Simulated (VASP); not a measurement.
Set up this calculation in VASP 6.6.1, as the native input.

| Item | Value |
| --- | --- |
| Task | relaxation of shape and atoms at fixed volume |
| Functional | r2SCAN |
| Potentials or basis | VASP PAW PBE potentials, release 64 (Ni_sv_GW, O) |
| Cutoff | 770 eV |
| k mesh | 12 × 12 × 6 |
| Occupations | gaussian, width 0.02 eV |
| Spin | no spin polarisation |
| Dipole correction | no |
| Further INCAR settings | ALGO = Normal; EDIFF = 1e-07; IBRION = 2; EDIFFG = -0.01; NSW = 50; ISIF = 4 |

The system is NiO2.

```
CELL_PARAMETERS angstrom
2.74819 0.00000 0.00000
-1.37410 2.38000 0.00000
0.00000 0.00000 4.56046
ATOMIC_POSITIONS crystal
Ni 0.00000 0.00000 0.50000
O 0.66667 0.33333 0.70390
O 0.33333 0.66667 0.29610
```

One way to write it, as run:

POSCAR

```
NiO2
1.0
    2.7481921211      0.0000000000      0.0000000000
   -1.3740960606      2.3800041914      0.0000000000
    0.0000000000      0.0000000000      4.5604578211
Ni O
1 2
Direct
    0.0000000000      0.0000000000      0.5000000000
    0.6666666667      0.3333333333      0.7038965614
    0.3333333333      0.6666666667      0.2961034386
```

INCAR.step1

```
ALGO = Normal
EDIFF = 1E-5
EDIFFG = -0.005
ENCUT = 770
GGA = PE
GGA_COMPAT = False
IBRION = 2
ISIF = 3
ISMEAR = 0
LASPH = True
LCHARG = False
LREAL = False
LWAVE = True
NELM = 120
NELMIN = 4
NSW = 100
PREC = Accurate
SIGMA = 0.02
```

INCAR.step2

```
ALGO = Normal
EDIFF = 1E-7
EDIFFG = -0.01
ENCUT = 770
GGA_COMPAT = False
IBRION = 2
ISIF = 4
ISMEAR = 0
ISTART = 1
LASPH = True
LCHARG = False
LMIXTAU = True
LREAL = False
LWAVE = False
METAGGA = R2SCAN
NELM = 120
NELMIN = 4
NSW = 50
PREC = Accurate
SIGMA = 0.02
```

KPOINTS

```
k-points
0
Gamma
  12 12 6
```

Potentials or basis: VASP PAW PBE potentials, release 64 (Ni_sv_GW, O).

The run is started by

```bash
$ cat potpaw_PBE.64/Ni_sv_GW/POTCAR potpaw_PBE.64/O/POTCAR > POTCAR
$ cp INCAR.step1 INCAR
$ mpirun -np 1 vasp_std > vasp.out
$ cp INCAR.step2 INCAR
$ mpirun -np 1 vasp_std > vasp.out
```

It gave:

The energy gained by relaxing is 7.9 meV/atom and the ionic steps are 5. The pressure after relaxing is 0.3 GPa and the largest force after relaxing is 0.007 eV/Å. The band gap on the k mesh is 1.37 eV (least direct gap 1.56 eV).

Caveat: the PAW data sets were made with another functional, which shifts forces and pressure a little; the run has no spin polarisation.

It took 30 min on 1 thread of Intel(R) Xeon(R) 6975P-C (Granite Rapids), with other jobs on the host, peak memory 0.29 GiB.
